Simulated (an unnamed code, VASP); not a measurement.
Two plane-wave programs on Co

```xyz
5
Lattice="2.4930 0.0000 0.0000 -1.2465 2.1590 0.0000 0.0000 0.0000 24.0739" Properties=species:S:1:pos:R:3 pbc="T T T"
Co    0.0000    0.0000    8.0000
Co    0.0000    1.4394   10.0185
Co    0.0000    0.0000   12.0369
Co    0.0000    1.4394   14.0554
Co    0.0000    0.0000   16.0739
```

Alike in both runs: task single point; functional PBE; k mesh 15 × 15 × 1; occupations fermi-dirac, width 0.1 eV; collinear spin.

```csv
,VASP,unnamed code
version,VASP 6.6.1,unnamed code
potentials or method,"VASP PAW PBE potentials, release 64 (Co)","PAW with the unnamed code's default frozen-core files, scalar-relativistic"
plane-wave cutoff (eV),520,420
valence electrons in the cell,45,85
```

```csv
,VASP,unnamed code,unnamed code less VASP
rms of the force components (eV/Å),0.169,0.164,-0.0052
net moment per atom (μB),1.67,1.68,+0.005
size of the moment on the site where the two differ most (μB),1.67,1.73,+0.059
```

Site moments also hang on the region over which each program counts them. Atom by atom the forces differ by 0.009 eV/Å (rms over components). VASP's potentials hold 45 valence electrons a cell and the unnamed code's 85, so a difference there can come from the potentials and not from the codes.

How long it took:

|  | VASP | unnamed code |
| --- | --- | --- |
| wall time | not given | 24 s |
| run on | 1 core | 3 threads |
| processor | Intel Xeon Platinum 8488C (Sapphire Rapids) | Intel Xeon Platinum 8488C (Sapphire Rapids) |
| launch command | `mpirun -np 1 vasp_std > vasp.out` | `dft run input.yaml --threads 3 --pin off --max-ram 9216MiB --backend cpu --events-out ev --progress --plain --runs-dir out` |

Each run was timed once on a shared host, so it is rough. A run may also have computed things that aren't shown. The unnamed code was a development build.
